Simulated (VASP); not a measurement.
# ZnSe in VASP: notebook

The runs below take ZnSe through single point, with PBE+D3(BJ).

All numbers are computed with VASP 6.6.1; they aren't measurements. Logs are shortened: lines on timing, memory, paths and dates and some standing lists are left out, and cuts for length are marked.

## 1. The cell of the first run

The cell holds a slab with vacuum, 4 atoms: a = 4.065 Å, b = 4.065 Å, c = 18.012 Å, α = 90.00°, β = 90.00°, γ = 120.00°.

## 2. Single point, PBE+D3(BJ)

INCAR reads:

```
ALGO = Normal
DIPOL = 0.5 0.5 0.357
EDIFF = 1E-6
ENCUT = 400
GGA = PE
GGA_COMPAT = False
IDIPOL = 3
ISIF = 2
ISMEAR = 0
IVDW = 12
LASPH = True
LCHARG = False
LDIPOL = True
LREAL = False
LWAVE = False
NBANDS = 26
NELM = 120
NELMDL = -8
PREC = Accurate
SIGMA = 0.05
```

KPOINTS reads:

```
k-points
0
Gamma
  9 9 1
```

POSCAR reads:

```
ZnSe
1.0
    4.0653987219      0.0000000000      0.0000000000
   -2.0326993610      3.5207385697      0.0000000000
    0.0000000000      0.0000000000     18.0124953652
Zn Se
2 2
Direct
    0.3333333333      0.6666666667      0.2640526804
    0.0000000000      1.0000000000      0.4642607921
    0.6666666667      0.3333333333      0.2498265737
    0.3333333333      0.6666666667      0.4500346853
```

Potentials or basis: VASP PAW PBE potentials, release 64 (Zn, Se).

The run is started by

```sh
$ cat potpaw_PBE.64/Zn/POTCAR potpaw_PBE.64/Se/POTCAR > POTCAR
$ mpirun -np 1 vasp_std > vasp.out
```

OUTCAR:

```text
EDIFF = 1E-6
   ENCUT = 400
   GGA = PE
   ISIF = 2
   ISMEAR = 0
   IVDW = 12
   LASPH = True
   LREAL = False
   NELM = 120
   NELMDL = -8
   PREC = Accurate
 IVDW          = 12

 ion  position               nearest neighbor table
   1  0.333  0.667  0.264-   3 2.36   3 2.36   3 2.36
   2  0.000  0.000  0.464-   4 2.36   4 2.36   4 2.36
   3  0.667  0.333  0.250-   1 2.36   1 2.36   1 2.36
   4  0.333  0.667  0.450-   2 2.36   2 2.36   2 2.36

  LATTYP: Found a hexagonal cell.
 ALAT       =     4.0653987219
 C/A-ratio  =     4.4306835805

  Lattice vectors:

 A1 = (   4.0653987219,   0.0000000000,   0.0000000000)
 A2 = (  -2.0326993610,   3.5207385697,   0.0000000000)
 A3 = (   0.0000000000,   0.0000000000,  18.0124953652)

Analysis of symmetry for initial positions (statically):
=====================================================================
 Subroutine PRICEL returns:
 Original cell was already a primitive cell.

 Routine SETGRP: Setting up the symmetry group for a
 hexagonal supercell.

 Subroutine GETGRP returns: Found  6 space group operations
 (whereof  6 operations were pure point group operations)
 out of a pool of 24 trial point group operations.

The static configuration has the point symmetry C_3v.

Analysis of symmetry for dynamics (positions and initial velocities):
=====================================================================
 Subroutine PRICEL returns:
 Original cell was already a primitive cell.

 Routine SETGRP: Setting up the symmetry group for a
 hexagonal supercell.

 Subroutine GETGRP returns: Found  6 space group operations
 (whereof  6 operations were pure point group operations)
 out of a pool of 24 trial point group operations.

The dynamic configuration has the point symmetry C_3v.

 Subroutine INISYM returns: Found  6 space group operations
 (whereof  6 operations are pure point group operations),
 and found     1 'primitive' translations

----------------------------------------------------------------------------------------

                                     Primitive cell

  volume of cell :     257.8166

  direct lattice vectors                    reciprocal lattice vectors
     4.065398722  0.000000000  0.000000000     0.245978333  0.142015657  0.000000000
    -2.032699361  3.520738570  0.000000000     0.000000000  0.284031313  0.000000000
     0.000000000  0.000000000 18.012495365     0.000000000  0.000000000  0.055517016

  length of vectors
     4.065398722  4.065398722 18.012495365     0.284031313  0.284031313  0.055517016

  position of ions in fractional coordinates (direct lattice)
     0.333333333  0.666666667  0.264052680
     0.000000000  0.000000000  0.464260792
     0.666666667  0.333333333  0.249826574
     0.333333333  0.666666667  0.450034685

  ion indices of the primitive-cell ions
   primitive index   ion index
                 1           1
                 2           2
                 3           3
                 4           4

----------------------------------------------------------------------------------------

 KPOINTS: k-points

Automatic generation of k-mesh.
 Grid dimensions read from file:
 generate k-points for:    9    9    1

 Generating k-lattice:

  Cartesian coordinates                     Fractional coordinates (reciprocal lattice)
     0.027330926  0.015779517  0.000000000     0.111111111 -0.000000000  0.000000000
     0.000000000  0.031559035  0.000000000     0.000000000  0.111111111  0.000000000
     0.000000000  0.000000000  0.055517016     0.000000000  0.000000000  1.000000000

  Length of vectors
     0.031559035  0.031559035  0.055517016

  Shift w.r.t. Gamma in fractional coordinates (k-lattice)
     0.000000000  0.000000000  0.000000000

 Subroutine IBZKPT returns following result:
 ===========================================

 Found     12 irreducible k-points:

 Following reciprocal coordinates:
            Coordinates               Weight
  0.000000  0.000000  0.000000      1.000000
  0.111111  0.000000  0.000000      6.000000
  0.222222  0.000000  0.000000      6.000000
  0.333333  0.000000  0.000000      6.000000
  0.444444  0.000000  0.000000      6.000000
  0.111111  0.111111  0.000000      6.000000
  0.222222  0.111111  0.000000     12.000000
  0.333333  0.111111  0.000000     12.000000
  0.444444  0.111111  0.000000      6.000000
  0.222222  0.222222  0.000000      6.000000
  0.333333  0.222222  0.000000     12.000000
  0.333333  0.333333  0.000000      2.000000
   k-points           NKPTS =     12   k-points in BZ     NKDIM =     12   number of bands    NBANDS=     26
   number of dos      NEDOS =    301   number of ions     NIONS =      4
   total plane-waves  NPLWV =  94080
   dimension x,y,z NGX =    28 NGY =   28 NGZ =  120
   dimension x,y,z NGXF=    56 NGYF=   56 NGZF=  240
   ions per type =               2   2
   NGX,Y,Z   is equivalent  to a cutoff of  11.45, 11.45, 11.08 a.u.
   NGXF,Y,Z  is equivalent  to a cutoff of  22.90, 22.90, 22.15 a.u.
 SYSTEM =  unknown system
   PREC   = accura    normal or accurate (medium, high low for compatibility)
   ISTART =      0    job   : 0-new  1-cont  2-samecut
   ICHARG =      2    charge: 1-file 2-atom 10-const
   ISPIN  =      1    spin polarized calculation?
   LNONCOLLINEAR =      F non collinear calculations
   LSORBIT =      F    spin-orbit coupling
   LASPH  =      T    aspherical Exc in radial PAW
   ENCUT  =  400.0 eV  29.40 Ry    5.42 a.u.   6.63  6.63 29.37*2*pi/ulx,y,z
   NELM   =    120;   NELMIN=  2; NELMDL= -8     # of ELM steps
   EDIFF  = 0.1E-05   stopping-criterion for ELM
   LREAL  =      F    real-space projection
   EDIFFG = 0.1E-04   stopping-criterion for IOM
   NSW    =      0    number of steps for IOM
   IBRION =     -1    ionic relax: 0-MD 1-quasi-New 2-CG
   NFREE  =      0    steps in history (QN), initial steepest desc. (CG)
   ISIF   =      2    stress and relaxation
   ISYM   =      2    0-nonsym 1-usesym 2-fastsym
   POTIM  = 0.5000    time-step for ionic-motion
   TEBEG  =    0.0;   TEEND  =   0.0 temperature during run
   PSTRESS=    0.0 pullay stress
   NELECT =      36.0000    total number of electrons
   NUPDOWN=      -1.0000    fix difference up-down
   EMIN   =  10.00;   EMAX   =-10.00  energy-range for DOS
   EFERMI =   0.00;   METHOD = LEGACY
   ISMEAR =     0;   SIGMA  =   0.05  broadening in eV -4-tet -1-fermi 0-gaus
   EFERMI_NEDOS =   21; number of points for ismear=-14 and -15
   IALGO  =     38    algorithm
   IMIX   =      4    mixing-type and parameters
     AMIX     =   0.40;   BMIX     =  1.00
     AMIX_MAG =   1.60;   BMIX_MAG =  1.00
  volume/ion in A,a.u.               =      64.45       434.96
  Fermi-wavevector in a.u.,A,eV,Ry     =   0.849321  1.604985  9.814519  0.721347
  Thomas-Fermi vector in A             =   1.965124
   LORBIT       =      0    0 simple, 1 ext, 2 COOP (PROOUT), +10 PAW based schemes
   GGA     = PE    functional components
   LHFCALC =     F    Hartree Fock is set to
   AEXX    =    0.0000 exact exchange contribution
   IVDW    =    12    specifies the selected vdW correction
   LEPSILON=     F    determine dielectric tensor
   LRPA    =     F    only Hartree local field effects (RPA)
 non-spin polarized calculation
 Gauss-broadening in eV      SIGMA  =   0.05
  energy-cutoff  :      400.00
  volume of cell :      257.82
 maximum number of plane-waves:      4763
 NGX is ok and might be reduce to    28
   NGX = 13   NGY = 13   NGZ = 59

 number of electron      36.0000048 magnetization

 dipolmoment           0.000000      0.000000     -0.125849 electrons x Angstroem

 Free energy of the ion-electron system (eV)
  ---------------------------------------------------
  ext. energy  EPLUGINS =         0.00000000
  ---------------------------------------------------
  free energy    TOTEN  =       -11.13438482 eV

  energy without entropy =      -11.13438482  energy(sigma->0) =      -11.13438482

 E-fermi :  -2.7209     XC(G=0):  -4.0494

 val. band max:       -2.9421999985   @ k =   0.0000   0.0000   0.0000
 cond. band min:      -1.9473273284   @ k =   0.0000   0.0000   0.0000
 fundamental gap:      0.9948726701
 Fermi energy:        -2.7209487595

 k-point     1 :       0.0000    0.0000    0.0000
  band No.  band energies     occupation
      1     -16.2165      2.00000
      2     -15.1652      2.00000
      3     -10.2715      2.00000
      4     -10.2714      2.00000
      5      -9.8302      2.00000
      6      -9.8302      2.00000
[... 18 lines left out ...]
     25       2.9609      0.00000
     26       3.6418      0.00000

 k-point     2 :       0.1111    0.0000    0.0000
  band No.  band energies     occupation
      1     -16.1548      2.00000
      2     -15.1037      2.00000
      3     -10.2694      2.00000
      4     -10.2450      2.00000
      5      -9.8456      2.00000
      6      -9.8313      2.00000
[... 18 lines left out ...]
     25       3.1275      0.00000
     26       3.3299      0.00000

 k-point     3 :       0.2222    0.0000    0.0000
  band No.  band energies     occupation
      1     -15.9907      2.00000
      2     -14.9402      2.00000
      3     -10.2496      2.00000
      4     -10.1754      2.00000
      5      -9.8781      2.00000
      6      -9.8336      2.00000
[... 224 lines left out ...]
 k-point    11 :       0.3333    0.2222    0.0000
  band No.  band energies     occupation
      1     -15.5849      2.00000
      2     -14.5364      2.00000
      3     -10.1084      2.00000
      4      -9.9857      2.00000
      5      -9.9226      2.00000
      6      -9.8514      2.00000
[... 18 lines left out ...]
     25       4.4031      0.00000
     26       4.9435      0.00000

 k-point    12 :       0.3333    0.3333    0.0000
  band No.  band energies     occupation
      1     -15.5464      2.00000
      2     -14.4981      2.00000
      3     -10.0851      2.00000
      4      -9.9798      2.00000
      5      -9.9236      2.00000
      6      -9.8603      2.00000
[... 18 lines left out ...]
     25       4.6808      0.00000
     26       4.6963      0.00000

------------------------ aborting loop because EDIFF is reached ----------------------------------------

 vacuum level on the upper side and lower side of the slab       (xc-potential included)        -0.974         0.540

 Edisp (eV)   -0.80650

 E8    (eV) :    -0.3504

  FORCE on cell =-STRESS in cart. coord.  units (eV):
  Direction    XX          YY          ZZ          XY          YZ          ZX
  --------------------------------------------------------------------------------------
  -------------------------------------------------------------------------------------
  Total       0.18831     0.18831    -0.62963    -0.00000    -0.00000     0.00000
  in kB       1.17024     1.17024    -3.91279    -0.00000    -0.00000     0.00000
  external pressure =       -0.52 kB  Pullay stress =        0.00 kB

 VOLUME and BASIS-vectors are now :
 -----------------------------------------------------------------------------
  energy-cutoff  :      400.00
  volume of cell :      257.82
      direct lattice vectors                 reciprocal lattice vectors
     4.065398722  0.000000000  0.000000000     0.245978333  0.142015657  0.000000000
    -2.032699361  3.520738570  0.000000000     0.000000000  0.284031313  0.000000000
     0.000000000  0.000000000 18.012495365     0.000000000  0.000000000  0.055517016

 POSITION                                       TOTAL-FORCE (eV/Angst)
 -----------------------------------------------------------------------------------
     -0.00000      2.34716      4.75625        -0.000000     -0.000000      0.214301
      0.00000      0.00000      8.36250         0.000000      0.000000     -0.069244
      2.03270      1.17358      4.50000         0.000000      0.000000     -0.068265
     -0.00000      2.34716      8.10625         0.000000      0.000000     -0.076793
 -----------------------------------------------------------------------------------
    total drift:                               -0.000006      0.000002      0.003043

  FREE ENERGIE OF THE ION-ELECTRON SYSTEM (eV)
  ---------------------------------------------------
  free  energy   TOTEN  =       -11.9408897135 eV

  energy  without entropy=      -11.9408897135  energy(sigma->0) =      -11.94088971

 vacuum level on the upper side and lower side of the slab         1.516         3.080
```

It took 63 s on 1 thread of Intel Xeon 6975P-C (Granite Rapids), shared host; peak memory 0.32 GiB.

Results:

```yaml
Free_energy: -11.9409 eV
Largest_force: 0.214 eV/Å
Band_gap_on_the_k_mesh: 0.99 eV, direct
Dispersion_energy_per_atom: -0.202 eV
```

Forces on the atoms (eV/Å):
```
Zn   0.000  0.000  0.214
Zn   0.000  0.000 -0.069
Se   0.000  0.000 -0.068
Se   0.000  0.000 -0.077
```

Levels at points of the mesh, in eV from the valence-band top:
| k point | band 16 | band 17 | band 18 | band 19 | band 20 | band 21 |
| --- | --- | --- | --- | --- | --- | --- |
| (0.00, 0.00, 0.00) | -1.03 | 0.00 | 0.00 | 0.99 | 2.01 | 3.97 |

## 3. Single point, PBE+D3(BJ)

INCAR reads:

```
PREC     = Accurate       # precision mode
ENCUT    = 400            # plane-wave cutoff, eV
EDIFF    = 1E-6           # SCF threshold, eV
ISMEAR   = 0              # smearing method
SIGMA    = 0.05           # smearing width, eV
LREAL    = F              # projectors in reciprocal space
LASPH    = T              # aspherical terms in the spheres
NELM     = 120            # most SCF steps
ALGO     = Normal         # electronic algorithm
ISIF     = 2              # what is computed and relaxed
LWAVE    = F              # write WAVECAR
LCHARG   = F              # write CHGCAR
LDIPOL   = T            
IDIPOL   = 3            
DIPOL    = 0.5 0.5 0.371
GGA      = PE             # functional
IVDW     = 12             # dispersion correction
NBANDS   = 26             # bands
GGA_COMPAT= F            
NELMDL   = -8
```

KPOINTS reads:

```
Automatic mesh
0
Gamma
  9 9 1
```

POSCAR reads:

```
ZnSe
1.0
    4.0653987219      0.0000000000      0.0000000000
   -2.0326993610      3.5207385697      0.0000000000
    0.0000000000      0.0000000000     18.0124953652
Zn Se
2 2
Direct
    0.3333333333      0.6666666667      0.2640526804
    0.0000000000      1.0000000000      0.4931296406
    0.6666666667      0.3333333333      0.2498265737
    0.3333333333      0.6666666667      0.4789035338
```

Potentials or basis: VASP PAW PBE potentials, release 64 (Zn, Se).

The run is started by

```sh
$ cat potpaw_PBE.64/Zn/POTCAR potpaw_PBE.64/Se/POTCAR > POTCAR
$ mpirun -np 1 vasp_std > vasp.out
```

Run time: 65 s. Hardware: 1 thread of Intel Xeon 6975P-C (Granite Rapids), shared host; peak memory 0.32 GiB.

The run converged. Its results:

* Free energy: -11.8528 eV
* Largest force: 0.145 eV/Å
* Band gap on the k mesh: 1.14 eV, direct
* Dispersion energy per atom: -0.183 eV

Forces on the atoms (eV/Å):
```
Zn   0.000  0.000  0.145
Zn   0.000  0.000 -0.062
Se   0.000  0.000  0.020
Se   0.000  0.000 -0.104
```

Levels at points of the mesh, in eV from the valence-band top:
```tsv
k point	band 15	band 16	band 17	band 18	band 19	band 20	band 21	band 22
(0.00, 0.00, 0.00)	-0.78	-0.78	0.00	0.00	1.14	1.95	4.21	5.57
```

## 4. Single point, PBE+D3(BJ)

INCAR reads:

```
PREC = Accurate ; ENCUT = 400
EDIFF = 1E-6 ; ISMEAR = 0
SIGMA = 0.05 ; LREAL = F
LASPH = T ; NELM = 120
ALGO = Normal ; ISIF = 2
LWAVE = F ; LCHARG = F
LDIPOL = T ; IDIPOL = 3
DIPOL = 0.5 0.5 0.390 ; GGA = PE
IVDW = 12 ; NBANDS = 26
GGA_COMPAT = F ; NELMDL = -8
```

KPOINTS is that of step 3.

POSCAR reads:

```
ZnSe
1.0
    4.0653987219      0.0000000000      0.0000000000
   -2.0326993610      3.5207385697      0.0000000000
    0.0000000000      0.0000000000     18.0124953652
Zn Se
2 2
Direct
    0.3333333333      0.6666666667      0.2640526804
    0.0000000000      1.0000000000      0.5308812117
    0.6666666667      0.3333333333      0.2498265737
    0.3333333333      0.6666666667      0.5166551049
```

The run is started by

```sh
$ cat potpaw_PBE.64/Zn/POTCAR potpaw_PBE.64/Se/POTCAR > POTCAR
$ mpirun -np 1 vasp_std > vasp.out
```

Wall time 65 s (1 thread of Intel Xeon 6975P-C (Granite Rapids), shared host); peak memory 0.32 GiB.

Results (log left out):

```
Free energy                : -11.7601 eV
Largest force              : 0.076 eV/Å
Band gap on the k mesh     : 1.27 eV, direct
Dispersion energy per atom : -0.164 eV
```

Forces on the atoms (eV/Å):
```
Zn   0.000  0.000  0.076
Zn   0.000  0.000 -0.033
Se   0.000  0.000  0.028
Se   0.000  0.000 -0.071
```

Levels at points of the mesh, in eV from the valence-band top:
| k point | band 14 | band 15 | band 16 | band 17 | band 18 | band 19 | band 20 | band 21 | band 22 | band 23 |
| --- | --- | --- | --- | --- | --- | --- | --- | --- | --- | --- |
| (0.00, 0.00, 0.00) | -1.46 | -0.61 | -0.61 | 0.00 | 0.00 | 1.27 | 1.91 | 4.38 | 5.54 | 5.72 |
